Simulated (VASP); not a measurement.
# Al4N3 (P4/mmm) in VASP: single point with PBE

Aim: the single point of Al4N3 with PBE.

Everything below comes from runs of VASP 6.6.1. Logs are shortened: lines on timing, memory, paths and dates and some standing lists are left out, and cuts for length are marked.

### Step 1. The cell of the first run

The structure is tetragonal, space group P4/mmm (No. 123). Conventional cell: a = 4.027 Å, b = 4.027 Å, c = 6.397 Å, α = 90.00°, β = 90.00°, γ = 90.00°. Al (site symmetry 2mm) has 1 N at 1.80 Å within 2.4 Å. N (site symmetry mmm) has 2 Al at 1.80 Å and 2 N at 2.01 Å within 2.4 Å. N (site symmetry 4/mmm) has 4 N at 2.01 Å and 8 Al at 2.70 Å within 2.7 Å.

The cell was generated, and may not be a known phase.

### Step 2. Single point, PBE

The input, INCAR:

```
ALGO     = Normal         # electronic algorithm
EDIFF    = 1E-6           # SCF threshold, eV
ENCUT    = 600            # plane-wave cutoff, eV
GGA      = PE             # functional
GGA_COMPAT= F            
ISIF     = 2              # what is computed and relaxed
ISMEAR   = 0              # smearing method
LASPH    = T              # aspherical terms in the spheres
LCHARG   = F              # write CHGCAR
LREAL    = F              # projectors in reciprocal space
LWAVE    = F              # write WAVECAR
NBANDS   = 22             # bands
NELM     = 120            # most SCF steps
PREC     = Accurate       # precision mode
SIGMA    = 0.2            # smearing width, eV
```

The input, KPOINTS:

```
k-points
0
Gamma
  4 4 3
```

The input, POSCAR:

```
Al4N3
1.0
    4.0265087422      0.0000000000      0.0000000000
    0.0000000000      4.0265087422      0.0000000000
    0.0000000000      0.0000000000      6.3966825546
Al N
4 3
Direct
    0.0000000000      0.5000000000      0.2812119292
    0.5000000000      0.0000000000      0.2812119292
    0.0000000000      0.5000000000      0.7187880708
    0.5000000000      0.0000000000      0.7187880708
    0.0000000000      0.5000000000      0.0000000000
    0.5000000000      0.0000000000      0.0000000000
    0.5000000000      0.5000000000      0.0000000000
```

Potentials or basis: VASP PAW PBE potentials, release 64 (Al, N).

The run is started by

```console
$ cat potpaw_PBE.64/Al/POTCAR potpaw_PBE.64/N/POTCAR > POTCAR
$ mpirun -np 1 vasp_std > vasp.out
```

OUTCAR:

```text
EDIFF = 1E-6
   ENCUT = 600
   GGA = PE
   ISIF = 2
   ISMEAR = 0
   LASPH = T
   LREAL = F
   NELM = 120
   PREC = Accurate

 ion  position               nearest neighbor table
   1  0.000  0.500  0.281-   5 1.80   3 2.80   2 2.85   2 2.85   2 2.85   2 2.85
   2  0.500  0.000  0.281-   6 1.80   4 2.80   1 2.85   1 2.85   1 2.85   1 2.85
   3  0.000  0.500  0.719-   5 1.80   1 2.80   4 2.85   4 2.85   4 2.85   4 2.85
   4  0.500  0.000  0.719-   6 1.80   2 2.80   3 2.85   3 2.85   3 2.85   3 2.85
   5  0.000  0.500  0.000-   1 1.80   3 1.80
   6  0.500  0.000  0.000-   2 1.80   4 1.80
   7  0.500  0.500  0.000-

  LATTYP: Found a simple tetragonal cell.
 ALAT       =     4.0265087422
 C/A-ratio  =     1.5886424106

  Lattice vectors:

 A1 = (   4.0265087422,   0.0000000000,   0.0000000000)
 A2 = (   0.0000000000,   4.0265087422,   0.0000000000)
 A3 = (   0.0000000000,   0.0000000000,   6.3966825546)

Analysis of symmetry for initial positions (statically):
=====================================================================
 Subroutine PRICEL returns:
 Original cell was already a primitive cell.

 Routine SETGRP: Setting up the symmetry group for a
 simple tetragonal supercell.

 Subroutine GETGRP returns: Found 16 space group operations
 (whereof 16 operations were pure point group operations)
 out of a pool of 16 trial point group operations.

The static configuration has the point symmetry D_4h.

Analysis of symmetry for dynamics (positions and initial velocities):
=====================================================================
 Subroutine PRICEL returns:
 Original cell was already a primitive cell.

 Routine SETGRP: Setting up the symmetry group for a
 simple tetragonal supercell.

 Subroutine GETGRP returns: Found 16 space group operations
 (whereof 16 operations were pure point group operations)
 out of a pool of 16 trial point group operations.

The dynamic configuration has the point symmetry D_4h.

 Subroutine INISYM returns: Found 16 space group operations
 (whereof 16 operations are pure point group operations),
 and found     1 'primitive' translations

----------------------------------------------------------------------------------------

                                     Primitive cell

  volume of cell :     103.7080

  direct lattice vectors                    reciprocal lattice vectors
     4.026508742  0.000000000  0.000000000     0.248354111  0.000000000  0.000000000
     0.000000000  4.026508742  0.000000000     0.000000000  0.248354111  0.000000000
     0.000000000  0.000000000  6.396682555     0.000000000  0.000000000  0.156331034

  length of vectors
     4.026508742  4.026508742  6.396682555     0.248354111  0.248354111  0.156331034

  position of ions in fractional coordinates (direct lattice)
     0.000000000  0.500000000  0.281211929
     0.500000000  0.000000000  0.281211929
     0.000000000  0.500000000  0.718788071
     0.500000000  0.000000000  0.718788071
     0.000000000  0.500000000  0.000000000
     0.500000000  0.000000000  0.000000000
     0.500000000  0.500000000  0.000000000

  ion indices of the primitive-cell ions
   primitive index   ion index
                 1           1
                 2           2
                 3           3
                 4           4
                 5           5
                 6           6
                 7           7

----------------------------------------------------------------------------------------

 KPOINTS: k-points

Automatic generation of k-mesh.
 Grid dimensions read from file:
 generate k-points for:    4    4    3

 Generating k-lattice:

  Cartesian coordinates                     Fractional coordinates (reciprocal lattice)
     0.062088528  0.000000000  0.000000000     0.250000000  0.000000000  0.000000000
     0.000000000  0.062088528  0.000000000     0.000000000  0.250000000  0.000000000
     0.000000000  0.000000000  0.052110345     0.000000000  0.000000000  0.333333333

  Length of vectors
     0.062088528  0.062088528  0.052110345

  Shift w.r.t. Gamma in fractional coordinates (k-lattice)
     0.000000000  0.000000000  0.000000000

 Subroutine IBZKPT returns following result:
 ===========================================

 Found     12 irreducible k-points:

 Following reciprocal coordinates:
            Coordinates               Weight
  0.000000  0.000000  0.000000      1.000000
  0.250000  0.000000  0.000000      4.000000
  0.500000  0.000000  0.000000      2.000000
  0.250000  0.250000  0.000000      4.000000
  0.500000  0.250000  0.000000      4.000000
  0.500000  0.500000  0.000000      1.000000
  0.000000  0.000000  0.333333      2.000000
  0.250000  0.000000  0.333333      8.000000
  0.500000  0.000000  0.333333      4.000000
  0.250000  0.250000  0.333333      8.000000
  0.500000  0.250000  0.333333      8.000000
  0.500000  0.500000  0.333333      2.000000
   k-points           NKPTS =     12   k-points in BZ     NKDIM =     12   number of bands    NBANDS=     22
   number of dos      NEDOS =    301   number of ions     NIONS =      7
   total plane-waves  NPLWV =  55296
   dimension x,y,z NGX =    32 NGY =   32 NGZ =   54
   dimension x,y,z NGXF=    64 NGYF=   64 NGZF=  108
   ions per type =               4   3
   NGX,Y,Z   is equivalent  to a cutoff of  13.21, 13.21, 14.03 a.u.
   NGXF,Y,Z  is equivalent  to a cutoff of  26.42, 26.42, 28.07 a.u.
 SYSTEM =  unknown system
   PREC   = accura    normal or accurate (medium, high low for compatibility)
   ISTART =      0    job   : 0-new  1-cont  2-samecut
   ICHARG =      2    charge: 1-file 2-atom 10-const
   ISPIN  =      1    spin polarized calculation?
   LNONCOLLINEAR =      F non collinear calculations
   LSORBIT =      F    spin-orbit coupling
   LASPH  =      T    aspherical Exc in radial PAW
   ENCUT  =  600.0 eV  44.10 Ry    6.64 a.u.   8.04  8.04 12.78*2*pi/ulx,y,z
   NELM   =    120;   NELMIN=  2; NELMDL= -5     # of ELM steps
   EDIFF  = 0.1E-05   stopping-criterion for ELM
   LREAL  =      F    real-space projection
   EDIFFG = 0.1E-04   stopping-criterion for IOM
   NSW    =      0    number of steps for IOM
   IBRION =     -1    ionic relax: 0-MD 1-quasi-New 2-CG
   NFREE  =      0    steps in history (QN), initial steepest desc. (CG)
   ISIF   =      2    stress and relaxation
   ISYM   =      2    0-nonsym 1-usesym 2-fastsym
   POTIM  = 0.5000    time-step for ionic-motion
   TEBEG  =    0.0;   TEEND  =   0.0 temperature during run
   PSTRESS=    0.0 pullay stress
   NELECT =      27.0000    total number of electrons
   NUPDOWN=      -1.0000    fix difference up-down
   EMIN   =  10.00;   EMAX   =-10.00  energy-range for DOS
   EFERMI =   0.00;   METHOD = LEGACY
   ISMEAR =     0;   SIGMA  =   0.20  broadening in eV -4-tet -1-fermi 0-gaus
   EFERMI_NEDOS =   21; number of points for ismear=-14 and -15
   IALGO  =     38    algorithm
   IMIX   =      4    mixing-type and parameters
     AMIX     =   0.40;   BMIX     =  1.00
     AMIX_MAG =   1.60;   BMIX_MAG =  1.00
  volume/ion in A,a.u.               =      14.82        99.98
  Fermi-wavevector in a.u.,A,eV,Ry     =   1.045343  1.975411 14.867651  1.092742
  Thomas-Fermi vector in A             =   2.180134
   LORBIT       =      0    0 simple, 1 ext, 2 COOP (PROOUT), +10 PAW based schemes
   GGA     = PE    functional components
   LHFCALC =     F    Hartree Fock is set to
   AEXX    =    0.0000 exact exchange contribution
   IVDW    =     0    specifies the selected vdW correction
   LEPSILON=     F    determine dielectric tensor
   LRPA    =     F    only Hartree local field effects (RPA)
 non-spin polarized calculation
 Gauss-broadening in eV      SIGMA  =   0.20
  energy-cutoff  :      600.00
  volume of cell :      103.71
 maximum number of plane-waves:      3512
   NGX = 17   NGY = 17   NGZ = 25

 number of electron      27.0000002 magnetization

 Free energy of the ion-electron system (eV)
  ---------------------------------------------------
  ext. energy  EPLUGINS =         0.00000000
  ---------------------------------------------------
  free energy    TOTEN  =       -32.75231303 eV

  energy without entropy =      -32.69787353  energy(sigma->0) =      -32.72509328

 E-fermi :   5.2036     XC(G=0):  -9.8702

 val. band max:        5.0560189511   @ k =   0.5000   0.2500   0.3333
 cond. band min:       5.2868160206   @ k =   0.5000   0.0000   0.3333
 fundamental gap:      0.2307970695
 Fermi energy:         5.2036089098

 k-point     1 :       0.0000    0.0000    0.0000
  band No.  band energies     occupation
      1     -11.7200      2.00000
      2      -8.0634      2.00000
      3      -5.0148      2.00000
      4      -2.8953      2.00000
      5      -2.2178      2.00000
      6      -1.0360      2.00000
[... 14 lines left out ...]
     21      10.2483      0.00000
     22      11.4470      0.00000

 k-point     2 :       0.2500    0.0000    0.0000
  band No.  band energies     occupation
      1     -11.3858      2.00000
      2      -8.5452      2.00000
      3      -5.7522      2.00000
      4      -2.4486      2.00000
      5      -1.7044      2.00000
      6      -0.8536      2.00000
[... 14 lines left out ...]
     21      10.4298      0.00000
     22      11.3469      0.00000

 k-point     3 :       0.5000    0.0000    0.0000
  band No.  band energies     occupation
      1     -10.8380      2.00000
      2      -9.3230      2.00000
      3      -6.0957      2.00000
      4      -1.4955      2.00000
      5      -0.7720      2.00000
      6      -0.6395      2.00000
[... 14 lines left out ...]
     21       9.1551      0.00000
     22      10.2403      0.00000
[... 176 lines left out ...]
 k-point    11 :       0.5000    0.2500    0.3333
  band No.  band energies     occupation
      1     -10.4123      2.00000
      2      -9.2649      2.00000
      3      -7.3673      2.00000
      4      -1.5421      2.00000
      5      -1.1216      2.00000
      6       0.8813      2.00000
[... 14 lines left out ...]
     21      10.2749      0.00000
     22      10.8678      0.00000

 k-point    12 :       0.5000    0.5000    0.3333
  band No.  band energies     occupation
      1      -9.2113      2.00000
      2      -9.2113      2.00000
      3      -9.1624      2.00000
      4      -0.6765      2.00000
      5      -0.6765      2.00000
      6       0.5035      2.00000
[... 14 lines left out ...]
     21      10.9779      0.00000
     22      11.6969      0.00000

------------------------ aborting loop because EDIFF is reached ----------------------------------------

  FORCE on cell =-STRESS in cart. coord.  units (eV):
  Direction    XX          YY          ZZ          XY          YZ          ZX
  --------------------------------------------------------------------------------------
  -------------------------------------------------------------------------------------
  Total       -0.0727933     -0.0727933     -0.0282742      0.0000000      0.0000000      0.0000000
  in kB       -1.1245785     -1.1245785     -0.4368064      0.0000000      0.0000000      0.0000000
  external PRESSURE =      -0.8953211 kB  Pullay stress =       0.0000000 kB

 VOLUME and BASIS-vectors are now :
 -----------------------------------------------------------------------------
  energy-cutoff  :      600.00
  volume of cell :      103.71
      direct lattice vectors                 reciprocal lattice vectors
     4.026508742  0.000000000  0.000000000     0.248354111  0.000000000  0.000000000
     0.000000000  4.026508742  0.000000000     0.000000000  0.248354111  0.000000000
     0.000000000  0.000000000  6.396682555     0.000000000  0.000000000  0.156331034

 POSITION                                       TOTAL-FORCE (eV/Angst)
 -----------------------------------------------------------------------------------
      0.00000      2.01325      1.79882         0.000000      0.000000      0.007209
      2.01325      0.00000      1.79882         0.000000      0.000000      0.007209
      0.00000      2.01325      4.59786        -0.000000      0.000000     -0.007209
      2.01325      0.00000      4.59786        -0.000000     -0.000000     -0.007209
      0.00000      2.01325      0.00000         0.000000     -0.000000      0.000000
      2.01325      0.00000      0.00000         0.000000     -0.000000      0.000000
      2.01325      2.01325      0.00000         0.000000     -0.000000      0.000000
 -----------------------------------------------------------------------------------
    total drift:                                0.000000      0.000000     -0.000000

  FREE ENERGIE OF THE ION-ELECTRON SYSTEM (eV)
  ---------------------------------------------------
  free  energy   TOTEN  =       -32.7523130341 eV

  energy  without entropy=      -32.6978735282  energy(sigma->0) =      -32.72509328
```

Run time: 36 s. Hardware: 1 thread of Intel Xeon 8481C, shared host; peak memory 0.22 GiB.

Results:

| Quantity | Value |
| --- | --- |
| Free energy | -32.7523 eV |
| Pressure | -0.1 GPa |
| Largest force | 0.007 eV/Å |
| Band gap on the k mesh | zero (an odd number of electrons rules out a gap without spin polarisation) |

Forces on the atoms (eV/Å):
```
Al   0.000  0.000  0.007
Al   0.000  0.000  0.007
Al   0.000  0.000 -0.007
Al   0.000  0.000 -0.007
N    0.000  0.000  0.000
N    0.000  0.000  0.000
N    0.000  0.000  0.000
```

Caveat: the k points lie up to 0.39 Å⁻¹ apart, too coarse for converged energies and pressures of a metal; an odd number of electrons without spin polarisation forces a metal; a magnetic or distorted state may lie lower.

The gap in the log of VASP goes by the Fermi energy; the results here count the filled bands.